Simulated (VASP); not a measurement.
# TaRu (P4/mmm) in VASP: a series of runs, part 2 of 2

VASP 6.6.1. The steps go on from the part before.

## Step 4: Electric field gradients, LDA (equal xx and yy strain of -1 %)

INCAR

```
ALGO     = Normal         # electronic algorithm
EDIFF    = 1E-8           # SCF threshold, eV
ENCUT    = 400            # plane-wave cutoff, eV
GGA_COMPAT= False        
ISIF     = 2              # what is computed and relaxed
ISMEAR   = -1             # smearing method
LASPH    = True           # aspherical terms in the spheres
LCHARG   = False          # write CHGCAR
LEFG     = True         
LREAL    = False          # projectors in reciprocal space
LWAVE    = False          # write WAVECAR
NBANDS   = 20             # bands
NELM     = 120            # most SCF steps
PREC     = Accurate       # precision mode
SIGMA    = 0.05           # smearing width, eV
```

KPOINTS

```
k-points
0
Gamma
  11 11 10
```

POSCAR

```
TaRu
1.0
    3.0224700000      0.0000000000      0.0000000000
    0.0000000000      3.0224700000      0.0000000000
    0.0000000000      0.0000000000      3.3890000000
Ta Ru
1 1
Direct
    0.5000000000      0.5000000000      0.5000000000
    0.0000000000      0.0000000000      0.0000000000
```

Potentials or basis: VASP PAW LDA potentials, release 64 (Ta_pv, Ru_pv).

Command:

```sh
$ cat potpaw_LDA.64/Ta_pv/POTCAR potpaw_LDA.64/Ru_pv/POTCAR > POTCAR
$ mpirun -np 1 vasp_std > vasp.out
```

OUTCAR:

```text
EDIFF = 1E-8
   ENCUT = 400
   ISIF = 2
   ISMEAR = -1
   LASPH = True
   LREAL = False
   NELM = 120
   PREC = Accurate

 ion  position               nearest neighbor table
   1  0.500  0.500  0.500-   2 2.73   2 2.73   2 2.73   2 2.73   2 2.73   2 2.73   2 2.73   2 2.73

   2  0.000  0.000  0.000-   1 2.73   1 2.73   1 2.73   1 2.73   1 2.73   1 2.73   1 2.73   1 2.73

  LATTYP: Found a simple tetragonal cell.
 ALAT       =     3.0224700000
 C/A-ratio  =     1.1212683666

  Lattice vectors:

 A1 = (   3.0224700000,   0.0000000000,   0.0000000000)
 A2 = (   0.0000000000,   3.0224700000,   0.0000000000)
 A3 = (   0.0000000000,   0.0000000000,   3.3890000000)

Analysis of symmetry for initial positions (statically):
=====================================================================
 Subroutine PRICEL returns:
 Original cell was already a primitive cell.

 Routine SETGRP: Setting up the symmetry group for a
 simple tetragonal supercell.

 Subroutine GETGRP returns: Found 16 space group operations
 (whereof 16 operations were pure point group operations)
 out of a pool of 16 trial point group operations.

The static configuration has the point symmetry D_4h.

Analysis of symmetry for dynamics (positions and initial velocities):
=====================================================================
 Subroutine PRICEL returns:
 Original cell was already a primitive cell.

 Routine SETGRP: Setting up the symmetry group for a
 simple tetragonal supercell.

 Subroutine GETGRP returns: Found 16 space group operations
 (whereof 16 operations were pure point group operations)
 out of a pool of 16 trial point group operations.

The dynamic configuration has the point symmetry D_4h.

 Subroutine INISYM returns: Found 16 space group operations
 (whereof 16 operations are pure point group operations),
 and found     1 'primitive' translations

----------------------------------------------------------------------------------------

                                     Primitive cell

  volume of cell :      30.9596

  direct lattice vectors                    reciprocal lattice vectors
     3.022470000  0.000000000  0.000000000     0.330855228  0.000000000  0.000000000
     0.000000000  3.022470000  0.000000000     0.000000000  0.330855228  0.000000000
     0.000000000  0.000000000  3.389000000     0.000000000  0.000000000  0.295072293

  length of vectors
     3.022470000  3.022470000  3.389000000     0.330855228  0.330855228  0.295072293

  position of ions in fractional coordinates (direct lattice)
     0.500000000  0.500000000  0.500000000
     0.000000000  0.000000000  0.000000000

  ion indices of the primitive-cell ions
   primitive index   ion index
                 1           1
                 2           2

----------------------------------------------------------------------------------------

 KPOINTS: k-points

Automatic generation of k-mesh.
 Grid dimensions read from file:
[... 65 lines left out ...]
   EDIFF  = 0.1E-07   stopping-criterion for ELM
   LREAL  =      F    real-space projection
   EDIFFG = 0.1E-06   stopping-criterion for IOM
   NSW    =      0    number of steps for IOM
   IBRION =     -1    ionic relax: 0-MD 1-quasi-New 2-CG
   NFREE  =      0    steps in history (QN), initial steepest desc. (CG)
   ISIF   =      2    stress and relaxation
   ISYM   =      2    0-nonsym 1-usesym 2-fastsym
   POTIM  = 0.5000    time-step for ionic-motion
   TEBEG  =    0.0;   TEEND  =   0.0 temperature during run
   PSTRESS=    0.0 pullay stress
   NELECT =      25.0000    total number of electrons
   NUPDOWN=      -1.0000    fix difference up-down
   EMIN   =  10.00;   EMAX   =-10.00  energy-range for DOS
   EFERMI =   0.00;   METHOD = LEGACY
   ISMEAR =    -1;   SIGMA  =   0.05  broadening in eV -4-tet -1-fermi 0-gaus
   EFERMI_NEDOS =   21; number of points for ismear=-14 and -15
   IALGO  =     38    algorithm
   IMIX   =      4    mixing-type and parameters
     AMIX     =   0.40;   BMIX     =  1.00
     AMIX_MAG =   1.60;   BMIX_MAG =  1.00
  volume/ion in A,a.u.               =      15.48       104.46
  Fermi-wavevector in a.u.,A,eV,Ry     =   1.524484  2.880858 31.620656  2.324053
  Thomas-Fermi vector in A             =   2.632785
   LORBIT       =      0    0 simple, 1 ext, 2 COOP (PROOUT), +10 PAW based schemes
   GGA     = CA    functional components
   LHFCALC =     F    Hartree Fock is set to
   AEXX    =    0.0000 exact exchange contribution
   IVDW    =     0    specifies the selected vdW correction
   LEPSILON=     F    determine dielectric tensor
   LRPA    =     F    only Hartree local field effects (RPA)
 non-spin polarized calculation
  energy-cutoff  :      400.00
  volume of cell :       30.96
 maximum number of plane-waves:       576
 NGX is ok and might be reduce to    20

 number of electron      24.9999990 magnetization

 Free energy of the ion-electron system (eV)
  ---------------------------------------------------
  ext. energy  EPLUGINS =         0.00000000
  ---------------------------------------------------
  free energy    TOTEN  =       -24.06266342 eV

  energy without entropy =      -24.04365615  energy(sigma->0) =      -24.05315979

 E-fermi :   9.4515     XC(G=0): -13.5983

 val. band max:        9.4460113687   @ k =   0.4545   0.4545   0.4000
 cond. band min:       9.4526265049   @ k =   0.3636   0.1818   0.0000
 fundamental gap:      0.0066151362
 Fermi energy:         9.4515101280

 k-point     1 :       0.0000    0.0000    0.0000
  band No.  band energies     occupation
      1     -33.2927      2.00000
      2     -33.2282      2.00000
      3     -33.2282      2.00000
      4     -25.1585      2.00000
      5     -24.9971      2.00000
      6     -24.9971      2.00000
[... 541 lines left out ...]
     19      18.8150      0.00000
     20      19.6900      0.00000

 [... further k-points ...]
[... 5 lines left out ...]
  --------------------------------------------------------------------------------------
  -------------------------------------------------------------------------------------
  Total       -0.9149538     -0.9149538     -0.9038014      0.0000000      0.0000000      0.0000000
  in kB      -47.3493661    -47.3493661    -46.7722220      0.0000000      0.0000000      0.0000000
  external PRESSURE =     -47.1569848 kB  Pullay stress =       0.0000000 kB

 VOLUME and BASIS-vectors are now :
 -----------------------------------------------------------------------------
  energy-cutoff  :      400.00
  volume of cell :       30.96
      direct lattice vectors                 reciprocal lattice vectors
     3.022470000  0.000000000  0.000000000     0.330855228  0.000000000  0.000000000
     0.000000000  3.022470000  0.000000000     0.000000000  0.330855228  0.000000000
     0.000000000  0.000000000  3.389000000     0.000000000  0.000000000  0.295072293

 POSITION                                       TOTAL-FORCE (eV/Angst)
 -----------------------------------------------------------------------------------
      1.51124      1.51124      1.69450         0.000000      0.000000      0.000000
      0.00000      0.00000      0.00000         0.000000      0.000000      0.000000
 -----------------------------------------------------------------------------------
    total drift:                               -0.000000      0.000000      0.000000

  FREE ENERGIE OF THE ION-ELECTRON SYSTEM (eV)
  ---------------------------------------------------
  free  energy   TOTEN  =       -24.0626634241 eV

  energy  without entropy=      -24.0436561468  energy(sigma->0) =      -24.05315979

 Electric field gradients (V/A^2)
---------------------------------------------------------------------
 ion       V_xx      V_yy      V_zz      V_xy      V_xz      V_yz
---------------------------------------------------------------------
   1      -6.121    -6.121    12.242     0.000     0.000    -0.000
   2     -15.527   -15.527    31.053    -0.000    -0.000    -0.000
---------------------------------------------------------------------

 Electric field gradients after diagonalization (V/A^2)
 (convention: |V_zz| > |V_xx| > |V_yy|)
----------------------------------------------------------------------
 ion       V_xx      V_yy      V_zz     asymmetry (V_yy - V_xx)/ V_zz
----------------------------------------------------------------------
   1      -6.121    -6.121    12.242       0.000
   2     -15.527   -15.527    31.053       0.000
----------------------------------------------------------------------

           NMR quadrupolar parameters

 Cq : quadrupolar parameter    Cq=e*Q*V_zz/h
 eta: asymmetry parameters     (V_yy - V_xx)/ V_zz
 Q  : nuclear electric quadrupole moment in mb (millibarn)
----------------------------------------------------------------------
 ion       Cq(MHz)       eta       Q (mb)
----------------------------------------------------------------------
   1       0.030       0.000       1.000
   2       0.075       0.000       1.000
----------------------------------------------------------------------
```

Run time: 24 s. Hardware: 1 thread of Intel Xeon 8481C, shared host; peak memory 0.16 GiB.

Results:

| Item | Value |
| --- | --- |
| Free energy | -24.0627 eV |
| Pressure | -4.7 GPa |
| Band gap on the k mesh | zero (an odd number of electrons rules out a gap without spin polarisation) |
| Largest electric field gradient by atom | Ta +12.2; Ru +31.1 V/Å² |

Electric field gradients, principal values (V/Å²):
| atom | least | middle | greatest (by size) |
| --- | --- | --- | --- |
| 1 Ta | -6.121 | -6.121 | 12.242 |
| 2 Ru | -15.527 | -15.527 | 31.053 |

Caveat: the cell differs from its parent crystal (equal xx and yy strain of -1 %); the cell stands under tension; without QUAD_EFG the Cq values of the log hold for a quadrupole moment of 1 mb, not for the nuclei; spin-orbit coupling is left out, which moves the levels of the heavy elements.
